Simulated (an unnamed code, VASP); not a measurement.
SnSe2: VASP beside the unnamed code

File POSCAR:

```
SnSe2
1.0
   -2.8695945286      2.8695945286      5.6193753014
    2.8695945286     -2.8695945286      5.6193753014
    2.8695945286      2.8695945286     -5.6193753014
Sn Se
2 4
Direct
    0.7500000000      0.2500000000      0.5000000000
    0.0000000000      0.0000000000      0.0000000000
    0.5193771699      0.0193771699      0.5000000000
    0.7693771699      0.7693771699      0.0000000000
    0.2306228301      0.2306228301      0.0000000000
    0.9806228301      0.4806228301      0.5000000000
```

INCAR.step1

```
SYSTEM = SnSe2
ALGO     = Normal         ! electronic algorithm
EDIFF    = 1E-4           ! SCF threshold, eV
ENCUT    = 520            ! plane-wave cutoff, eV
GGA      = PE             ! functional
ISMEAR   = 0              ! smearing method
LASPH    = .True.         ! aspherical terms in the spheres
LCHARG   = .False.        ! write CHGCAR
LREAL    = .False.        ! projectors in reciprocal space
LWAVE    = .True.         ! write WAVECAR
NBANDS   = 35             ! bands
NELM     = 80             ! most SCF steps
PREC     = Accurate       ! precision mode
SIGMA    = 0.01           ! smearing width, eV
```

File INCAR.step2:

```
SYSTEM = SnSe2
ALGO     = Normal         ! electronic algorithm
EDIFF    = 1E-6           ! SCF threshold, eV
ENCUT    = 520            ! plane-wave cutoff, eV
ISIF     = 2              ! what is computed and relaxed
ISMEAR   = 0              ! smearing method
ISTART   = 1            
LASPH    = .True.         ! aspherical terms in the spheres
LCHARG   = .False.        ! write CHGCAR
LMIXTAU  = .True.       
LREAL    = .False.        ! projectors in reciprocal space
LWAVE    = .False.        ! write WAVECAR
METAGGA  = R2SCAN         ! meta-GGA
NBANDS   = 35             ! bands
NELM     = 80             ! most SCF steps
PREC     = Accurate       ! precision mode
SIGMA    = 0.01           ! smearing width, eV
```

File KPOINTS:

```
k-points
0
Gamma
  6 6 6
  0 0 0
```

Input for the unnamed code:

```yaml
crystal:
  lattice:
    - [-2.8695945286, 2.8695945286, 5.6193753014]
    - [2.8695945286, -2.8695945286, 5.6193753014]
    - [2.8695945286, 2.8695945286, -5.6193753014]
  atoms:
    - { symbol: Sn, position: [0.75, 0.25, 0.5] }
    - { symbol: Sn, position: [0.0, 0.0, 0.0] }
    - { symbol: Se, position: [0.5193771699, 0.0193771699, 0.5] }
    - { symbol: Se, position: [0.7693771699, 0.7693771699, 0.0] }
    - { symbol: Se, position: [0.2306228301, 0.2306228301, 0.0] }
    - { symbol: Se, position: [0.9806228301, 0.4806228301, 0.5] }
kpoints:
  mp_grid: { grid: [6, 6, 6] }
hamiltonian:
  xc: r2scan
scf:
  occupations: { method: fixed }
  n_extra_bands: 5
output:
  forces: true
  stress: true
  eigenvalues: true
```

Alike in both runs: task single point; functional r2SCAN; k mesh 6 × 6 × 6; no spin polarisation.

|  | VASP | unnamed code |
| --- | --- | --- |
| version | VASP 6.6.1 | unnamed code |
| potentials or method | VASP PAW PBE potentials, release 64 (Sn_d, Se) | plane waves, PAW |
| plane-wave cutoff (eV) | 520 | 500 |
| occupations | gaussian, width 0.01 eV | fixed |
| valence electrons in the cell | 52 | 92 |

VASP gave:

| Property | Result |
| --- | --- |
| gap on the k mesh at the Fermi level (eV) | 0.43 |
| pressure (GPa) | -2.9 |
| traceless stress, the component that is largest in VASP (GPa) | -1.26 |
| rms of the force components (eV/Å) | 0.182 |

What did the unnamed code give for the same quantities?

gap on the k mesh at the Fermi level (eV): 0.44; pressure (GPa): -2.9; traceless stress, the component that is largest in VASP (GPa): -1.30; rms of the force components (eV/Å): 0.185.

VASP's potentials were made for PBE, not for r2SCAN. Atom by atom the forces differ by 0.003 eV/Å (rms over components). VASP's potentials hold 52 valence electrons a cell and the unnamed code's 92, so a difference there can come from the potentials and not from the codes.

Time and hardware:

- unnamed code: 27 s of wall time on 2 threads of an Arm Neoverse V1, started by `dft run input.yaml --threads 2 --pin off --max-ram 3686MiB --backend cpu --events-out ev --progress --plain --runs-dir out`.

Each time is that of a single run on a host shared with other jobs, which can slow it. A time includes anything else that the run computed. The unnamed code was a development build.
